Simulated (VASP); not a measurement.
Wanted: the native input for a VASP 6.6.1 run.

| Quantity | Value |
| --- | --- |
| Task | single point |
| Functional | r2SCAN |
| Potentials or basis | VASP PAW PBE potentials, release 64 (O, H, Cl) |
| Cutoff | 580 eV |
| k mesh | 1 × 1 × 1 |
| Occupations | fermi-dirac, width 0.05 eV |
| Spin | no spin polarisation |
| Dipole correction | no |
| Further INCAR settings | ALGO = Normal; EDIFF = 1e-06; NBANDS = 44 |

System: H13ClO6.

```
O H Cl
1.0
     6.13579    0.00000    0.00000
     0.00000    6.13579    0.00000
     0.00000    0.00000    6.13579
O H Cl
6 13 1
Direct
  0.42809 0.55545 0.85751
  0.64178 0.32387 0.60214
  0.44677 0.89260 0.63521
  0.73081 0.79160 0.27895
  0.84941 0.97521 0.92060
  0.49721 0.18314 0.22189
  0.42907 0.69662 0.76125
  0.48532 0.42609 0.77071
  0.79656 0.36517 0.62641
  0.62660 0.24738 0.46706
  0.55897 0.98084 0.70936
  0.51974 0.84027 0.50706
  0.78683 0.88580 0.15015
  0.83002 0.66999 0.26174
  0.88010 0.12618 0.95657
  0.98579 0.94060 0.85917
  0.49557 0.02371 0.22659
  0.34749 0.22700 0.22647
  0.29442 0.50191 0.96004
  0.04596 0.39967 0.09409
```

The input as run:

POSCAR

```
H13ClO6
1.0
    6.1357920000      0.0000000000      0.0000000000
    0.0000000000      6.1357920000      0.0000000000
    0.0000000000      0.0000000000      6.1357920000
O H Cl
6 13 1
Direct
    0.4280946942      0.5554458169      0.8575095114
    0.6417753405      0.3238701703      0.6021390556
    0.4467719897      0.8925987061      0.6352073212
    0.7308103013      0.7916011495      0.2789533935
    0.8494094976      0.9752123279      0.9205983514
    0.4972137256      0.1831385419      0.2218947448
    0.4290725631      0.6966174864      0.7612546188
    0.4853163210      0.4260900630      0.7707073512
    0.7965556851      0.3651688323      0.6264065014
    0.6266020752      0.2473845267      0.4670627688
    0.5589661449      0.9808350739      0.7093623773
    0.5197373053      0.8402664236      0.5070576056
    0.7868258898      0.8858025174      0.1501517652
    0.8300150983      0.6699868574      0.2617429013
    0.8800982823      1.1261789839      0.9565676281
    0.9857896096      0.9405957699      0.8591718885
    0.4955676464      0.0237133201      0.2265885154
    0.3474857036      0.2269959607      0.2264744307
    0.2944200195      0.5019074962     -0.0399622412
    0.0459598370      0.3996713057      0.0940872833
```

INCAR.step1

```
SYSTEM = H13ClO6
ALGO = Normal ; EDIFF = 1E-5
ENCUT = 580 ; GGA = PE
GGA_COMPAT = .FALSE. ; ISMEAR = -1
LASPH = .TRUE. ; LCHARG = .FALSE.
LREAL = .FALSE. ; LWAVE = .TRUE.
NBANDS = 44 ; NELM = 120
PREC = Accurate ; SIGMA = 0.05
```

INCAR.step2

```
SYSTEM = H13ClO6
ALGO = Normal ; EDIFF = 1E-6
ENCUT = 580 ; GGA_COMPAT = .FALSE.
ISIF = 2 ; ISMEAR = -1
ISTART = 1 ; LASPH = .TRUE.
LCHARG = .TRUE. ; LELF = .TRUE.
LMIXTAU = .TRUE. ; LREAL = .FALSE.
LVHAR = .TRUE. ; LWAVE = .FALSE.
METAGGA = R2SCAN ; NBANDS = 44
NELM = 120 ; PREC = Accurate
SIGMA = 0.05
```

KPOINTS

```
k-points
0
G
  1 1 1
  0 0 0
```

Potentials or basis: VASP PAW PBE potentials, release 64 (O, H, Cl).

The run is started by

```sh
$ cat potpaw_PBE.64/O/POTCAR potpaw_PBE.64/H/POTCAR potpaw_PBE.64/Cl/POTCAR > POTCAR
$ cp INCAR.step1 INCAR
$ mpirun -np 1 vasp_gam > vasp.out
$ cp INCAR.step2 INCAR
$ mpirun -np 1 vasp_gam > vasp.out
```

Results of the run:

| Quantity | Value |
| --- | --- |
| Pressure | 0.0 GPa |
| Largest force | 2.493 eV/Å |

Caveat: the k points lie up to 1.02 Å⁻¹ apart, too coarse for converged energies, forces and pressures; the atoms stand as in a frame of molecular dynamics; the PAW data sets were made with another functional, which shifts forces and pressure a little.

Run time: 120 s on 1 thread of Intel Xeon 8481C (shared host), peak memory 0.33 GiB.
